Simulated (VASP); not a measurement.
# Cr (Pm-3m) in VASP: a series of runs

The runs below take Cr through single point, relaxation of cell and atoms, with PBEsol.

Everything below comes from runs of VASP 6.6.1. Logs are shortened: lines on timing, memory, paths and dates and some standing lists are left out, and cuts for length are marked.

**1. The cell of the first run**

Symmetry: Pm-3m, No. 221, cubic system. Conventional cell: a = 2.315 Å, b = 2.315 Å, c = 2.315 Å, α = 90.00°, β = 90.00°, γ = 90.00°. Cr (site symmetry m-3m) has 6 Cr at 2.32 Å within 3.1 Å.

**2. Single point, PBEsol**

INCAR

```
  PREC = Accurate
  ENCUT = 520
  EDIFF = 1E-6
  ISMEAR = 0
  SIGMA = 0.1
  LREAL = F
  LASPH = T
  NELM = 100
  ALGO = Fast
  ISIF = 2
  LWAVE = F
  LCHARG = F
  GGA = PS
  NBANDS = 12
```

KPOINTS

```
regular mesh
0
Gamma
  8 8 8
```

POSCAR

```
Cr
1.0
    2.3150681020      0.0000000000      0.0000000000
    0.0000000000      2.3150681020      0.0000000000
    0.0000000000      0.0000000000      2.3150681020
Cr
1
Direct
    0.0000000000      0.0000000000      0.0000000000
```

Potentials or basis: VASP PAW PBE potentials, release 64 (Cr_pv).

The run is started by

```
$ cat potpaw_PBE.64/Cr_pv/POTCAR > POTCAR
$ mpirun -np 1 vasp_std > vasp.out
```

OUTCAR:

```text
PREC = Accurate
   ENCUT = 520
   EDIFF = 1E-6
   ISMEAR = 0
   LREAL = F
   LASPH = T
   NELM = 100
   ISIF = 2
   GGA = PS

 ion  position               nearest neighbor table
   1  0.000  0.000  0.000-

  LATTYP: Found a simple cubic cell.
 ALAT       =     2.3150681020

  Lattice vectors:

 A1 = (   2.3150681020,   0.0000000000,   0.0000000000)
 A2 = (   0.0000000000,   2.3150681020,   0.0000000000)
 A3 = (   0.0000000000,   0.0000000000,   2.3150681020)

Analysis of symmetry for initial positions (statically):
=====================================================================
 Subroutine PRICEL returns:
 Original cell was already a primitive cell.

 Routine SETGRP: Setting up the symmetry group for a
 simple cubic supercell.

 Subroutine GETGRP returns: Found 48 space group operations
 (whereof 48 operations were pure point group operations)
 out of a pool of 48 trial point group operations.

The static configuration has the point symmetry O_h .

Analysis of symmetry for dynamics (positions and initial velocities):
=====================================================================
 Subroutine PRICEL returns:
 Original cell was already a primitive cell.

 Routine SETGRP: Setting up the symmetry group for a
 simple cubic supercell.

 Subroutine GETGRP returns: Found 48 space group operations
 (whereof 48 operations were pure point group operations)
 out of a pool of 48 trial point group operations.

The dynamic configuration has the point symmetry O_h .

 Subroutine INISYM returns: Found 48 space group operations
 (whereof 48 operations are pure point group operations),
 and found     1 'primitive' translations

----------------------------------------------------------------------------------------

                                     Primitive cell

  volume of cell :      12.4077

  direct lattice vectors                    reciprocal lattice vectors
     2.315068102  0.000000000  0.000000000     0.431952736  0.000000000  0.000000000
     0.000000000  2.315068102  0.000000000     0.000000000  0.431952736  0.000000000
     0.000000000  0.000000000  2.315068102     0.000000000  0.000000000  0.431952736

  length of vectors
     2.315068102  2.315068102  2.315068102     0.431952736  0.431952736  0.431952736

  position of ions in fractional coordinates (direct lattice)
     0.000000000  0.000000000  0.000000000

  ion indices of the primitive-cell ions
   primitive index   ion index
                 1           1

----------------------------------------------------------------------------------------

 KPOINTS: regular mesh

Automatic generation of k-mesh.
 Grid dimensions read from file:
 generate k-points for:    8    8    8

 Generating k-lattice:

  Cartesian coordinates                     Fractional coordinates (reciprocal lattice)
     0.053994092  0.000000000  0.000000000     0.125000000  0.000000000  0.000000000
     0.000000000  0.053994092  0.000000000     0.000000000  0.125000000  0.000000000
     0.000000000  0.000000000  0.053994092     0.000000000  0.000000000  0.125000000

  Length of vectors
     0.053994092  0.053994092  0.053994092

  Shift w.r.t. Gamma in fractional coordinates (k-lattice)
     0.000000000  0.000000000  0.000000000

 Subroutine IBZKPT returns following result:
 ===========================================

 Found     35 irreducible k-points:

 Following reciprocal coordinates:
            Coordinates               Weight
  0.000000  0.000000  0.000000      1.000000
  0.125000  0.000000  0.000000      6.000000
  0.250000  0.000000  0.000000      6.000000
  0.375000  0.000000  0.000000      6.000000
  0.500000  0.000000  0.000000      3.000000
  0.125000  0.125000  0.000000     12.000000
[... 16 lines left out ...]
  0.375000  0.375000  0.125000     24.000000
  0.500000  0.375000  0.125000     24.000000
 [... further k-points ...]
   k-points           NKPTS =     35   k-points in BZ     NKDIM =     35   number of bands    NBANDS=     12
   number of dos      NEDOS =    301   number of ions     NIONS =      1
   total plane-waves  NPLWV =   5832
   dimension x,y,z NGX =    18 NGY =   18 NGZ =   18
   dimension x,y,z NGXF=    36 NGYF=   36 NGZF=   36
   ions per type =               1
   NGX,Y,Z   is equivalent  to a cutoff of  12.93, 12.93, 12.93 a.u.
   NGXF,Y,Z  is equivalent  to a cutoff of  25.85, 25.85, 25.85 a.u.
 SYSTEM =  unknown system
   PREC   = accura    normal or accurate (medium, high low for compatibility)
   ISTART =      0    job   : 0-new  1-cont  2-samecut
   ICHARG =      2    charge: 1-file 2-atom 10-const
   ISPIN  =      1    spin polarized calculation?
   LNONCOLLINEAR =      F non collinear calculations
   LSORBIT =      F    spin-orbit coupling
   LASPH  =      T    aspherical Exc in radial PAW
   ENCUT  =  520.0 eV  38.22 Ry    6.18 a.u.   4.30  4.30  4.30*2*pi/ulx,y,z
   NELM   =    100;   NELMIN=  2; NELMDL= -5     # of ELM steps
   EDIFF  = 0.1E-05   stopping-criterion for ELM
   LREAL  =      F    real-space projection
   EDIFFG = 0.1E-04   stopping-criterion for IOM
   NSW    =      0    number of steps for IOM
   IBRION =     -1    ionic relax: 0-MD 1-quasi-New 2-CG
   NFREE  =      0    steps in history (QN), initial steepest desc. (CG)
   ISIF   =      2    stress and relaxation
   ISYM   =      2    0-nonsym 1-usesym 2-fastsym
   POTIM  = 0.5000    time-step for ionic-motion
   TEBEG  =    0.0;   TEEND  =   0.0 temperature during run
   PSTRESS=    0.0 pullay stress
   NELECT =      12.0000    total number of electrons
   NUPDOWN=      -1.0000    fix difference up-down
   EMIN   =  10.00;   EMAX   =-10.00  energy-range for DOS
   EFERMI =   0.00;   METHOD = LEGACY
   ISMEAR =     0;   SIGMA  =   0.10  broadening in eV -4-tet -1-fermi 0-gaus
   EFERMI_NEDOS =   21; number of points for ismear=-14 and -15
   IALGO  =     68    algorithm
   IMIX   =      4    mixing-type and parameters
     AMIX     =   0.40;   BMIX     =  1.00
     AMIX_MAG =   1.60;   BMIX_MAG =  1.00
  volume/ion in A,a.u.               =      12.41        83.73
  Fermi-wavevector in a.u.,A,eV,Ry     =   1.618968  3.059405 35.661631  2.621056
  Thomas-Fermi vector in A             =   2.713145
   LORBIT       =      0    0 simple, 1 ext, 2 COOP (PROOUT), +10 PAW based schemes
   GGA     = PS    functional components
   LHFCALC =     F    Hartree Fock is set to
   AEXX    =    0.0000 exact exchange contribution
   IVDW    =     0    specifies the selected vdW correction
   LEPSILON=     F    determine dielectric tensor
   LRPA    =     F    only Hartree local field effects (RPA)
 non-spin polarized calculation
 RMM-DIIS sequential band-by-band and
 Gauss-broadening in eV      SIGMA  =   0.10
  energy-cutoff  :      520.00
  volume of cell :       12.41
 maximum number of plane-waves:       356
 NGX is ok and might be reduce to    18
   NGX =  9   NGY =  9   NGZ =  9

 number of electron      11.9999991 magnetization

 Free energy of the ion-electron system (eV)
  ---------------------------------------------------
  ext. energy  EPLUGINS =         0.00000000
  ---------------------------------------------------
  free energy    TOTEN  =        -9.13219207 eV

  energy without entropy =       -9.12250337  energy(sigma->0) =       -9.12734772

 E-fermi :   9.8933     XC(G=0): -13.2969

 val. band max:        9.7973586651   @ k =   0.5000   0.3750   0.1250
 cond. band min:       9.8998136167   @ k =   0.5000   0.5000   0.1250
 fundamental gap:      0.1024549516
 Fermi energy:         9.8933255692

 k-point     1 :       0.0000    0.0000    0.0000
  band No.  band energies     occupation
      1     -32.4537      2.00000
      2     -32.4537      2.00000
      3     -32.4537      2.00000
      4       2.4298      2.00000
      5       6.6023      2.00000
      6       6.6023      2.00000
      7      12.4439      0.00000
      8      12.4439      0.00000
      9      12.4439      0.00000
     10      17.3915      0.00000
     11      29.8538      0.00000
     12      29.8538      0.00000

 k-point     2 :       0.1250    0.0000    0.0000
  band No.  band energies     occupation
      1     -32.6275      2.00000
      2     -32.4388      2.00000
      3     -32.4388      2.00000
      4       2.9315      2.00000
      5       6.7116      2.00000
      6       6.9758      2.00000
      7      12.1006      0.00000
      8      12.1006      0.00000
      9      12.4708      0.00000
     10      17.3914      0.00000
     11      26.4962      0.00000
     12      30.6167      0.00000

 k-point     3 :       0.2500    0.0000    0.0000
  band No.  band energies     occupation
      1     -33.0367      2.00000
      2     -32.4027      2.00000
      3     -32.4027      2.00000
      4       4.2449      2.00000
      5       6.9854      2.00000
      6       7.9395      2.00000
      7      11.3407      0.00000
      8      11.3407      0.00000
      9      12.5361      0.00000
     10      17.3912      0.00000
     11      22.0747      0.00000
     12      32.6859      0.00000
[... 286 lines left out ...]
 k-point    23 :       0.3750    0.3750    0.1250
  band No.  band energies     occupation
      1     -33.2824      2.00000
      2     -33.2636      2.00000
      3     -32.4400      2.00000
      4       5.9508      2.00000
      5       8.4382      2.00000
      6      10.0567      0.02089
      7      10.0698      0.01256
      8      11.9801      0.00000
      9      14.3128      0.00000
     10      17.3914      0.00000
     11      19.7521      0.00000
     12      24.1019      0.00000

 k-point    24 :       0.5000    0.3750    0.1250
  band No.  band energies     occupation
      1     -33.4243      2.00000
      2     -33.2494      2.00000
      3     -32.4244      2.00000
      4       5.6960      2.00000
      5       8.6533      2.00000
      6       9.7974      1.82528
      7      10.1522      0.00025
      8      12.5686      0.00000
      9      16.4743      0.00000
     10      17.3873      0.00000
     11      17.6434      0.00000
     12      24.3737      0.00000

 [... further k-points ...]
[... 5 lines left out ...]
  --------------------------------------------------------------------------------------
  -------------------------------------------------------------------------------------
  Total       -0.0033775     -0.0033775     -0.0033775      0.0000000     -0.0000000     -0.0000000
  in kB       -0.4361313     -0.4361313     -0.4361313      0.0000000     -0.0000000     -0.0000000
  external PRESSURE =      -0.4361313 kB  Pullay stress =       0.0000000 kB

 VOLUME and BASIS-vectors are now :
 -----------------------------------------------------------------------------
  energy-cutoff  :      520.00
  volume of cell :       12.41
      direct lattice vectors                 reciprocal lattice vectors
     2.315068102  0.000000000  0.000000000     0.431952736  0.000000000  0.000000000
     0.000000000  2.315068102  0.000000000     0.000000000  0.431952736  0.000000000
     0.000000000  0.000000000  2.315068102     0.000000000  0.000000000  0.431952736

 POSITION                                       TOTAL-FORCE (eV/Angst)
 -----------------------------------------------------------------------------------
      0.00000      0.00000      0.00000         0.000000      0.000000      0.000000
 -----------------------------------------------------------------------------------
    total drift:                               -0.000000      0.000000      0.000000

  FREE ENERGIE OF THE ION-ELECTRON SYSTEM (eV)
  ---------------------------------------------------
  free  energy   TOTEN  =        -9.1321920654 eV

  energy  without entropy=       -9.1225033727  energy(sigma->0) =       -9.12734772
```

Run time: 3.8 s. Hardware: 1 thread of Intel Xeon Platinum 8559C (Emerald Rapids), shared host; peak memory 0.11 GiB.

Results:

```
Free energy            : -9.1322 eV
Pressure               : 0.0 GPa
Band gap on the k mesh : zero (band 6 reaches 10.97 eV, above the bottom of band 7 at 9.62 eV)
```

Levels at points of the mesh, in eV from the Fermi level:
```tsv
k point	band 2	band 3	band 4	band 5	band 6	band 7	band 8	band 9	band 10	band 11
(0.00, 0.00, 0.00)	-42.35	-42.35	-7.46	-3.29	-3.29	2.55	2.55	2.55	7.50	19.96
(0.50, 0.00, 0.00)	-42.24	-42.24	-3.14	-2.49	-0.66	0.50	0.50	2.74	7.48	7.61
(0.50, 0.50, 0.00)	-43.31	-42.15	-4.75	-1.71	0.94	0.94	3.93	6.37	6.37	7.50
(0.50, 0.50, 0.50)	-43.16	-43.16	-3.08	-3.08	-3.08	4.05	4.05	7.50	11.24	14.47
```

Caveat: the PAW data sets were made with another functional, which shifts forces and pressure a little; the run has no spin polarisation. Spin polarisation is off, so any magnetic state and its effect on volume and gap are missing.

(Continued in part 2 of 2.)
